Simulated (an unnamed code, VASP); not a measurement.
## Cr: VASP beside the unnamed code

```
Cr
1.0
    -1.44195    1.41311    1.41311
     1.44195   -1.47079    1.47079
     1.44195    1.47079   -1.47079
Cr
1
Cartesian
  0.0000 0.0000 0.0000
```

Change from the starting cell: strain -0.0400 x Voigt [0, 0, 0, 1, 0, 0], atoms carried along.

Alike in both runs: task single point; functional PBE; k mesh 24 × 24 × 24; occupations gaussian, width 0.15 eV; no spin polarisation.

|  | VASP | unnamed code |
| --- | --- | --- |
| version | VASP 6.6.1 | unnamed code |
| potentials or method | VASP PAW PBE potentials, release 64 (Cr_pv) | scalar-relativistic, plane waves, PAW |
| plane-wave cutoff (eV) | 520 | 420 |
| valence electrons in the cell | 12 | 14 |

|  | VASP | unnamed code | unnamed code less VASP |
| --- | --- | --- | --- |
| gap on the k mesh at the Fermi level (eV) | none | none | - |
| pressure (GPa) | -9.1 | -8.7 | +0.41 |
| traceless stress, the component that is largest in VASP (GPa) | 3.53 | 3.62 | +0.083 |

A gap of «none» marks a metal or a gap that the smearing closes. VASP's potentials hold 12 valence electrons a cell and the unnamed code's 14, so a difference there can come from the potentials and not from the codes.

Time and hardware:

- unnamed code: 18 s of wall time on 1 thread of an Arm Neoverse V2, started by `dft run input.yaml --threads 1 --pin off --max-ram 2560MiB --backend cpu --events-out ev --progress --plain --runs-dir out`.

Each run was timed once on a host shared with other jobs, which can slow it. A run may also have computed things that aren't shown. The unnamed code was a development build. These times show the scale of the cost.
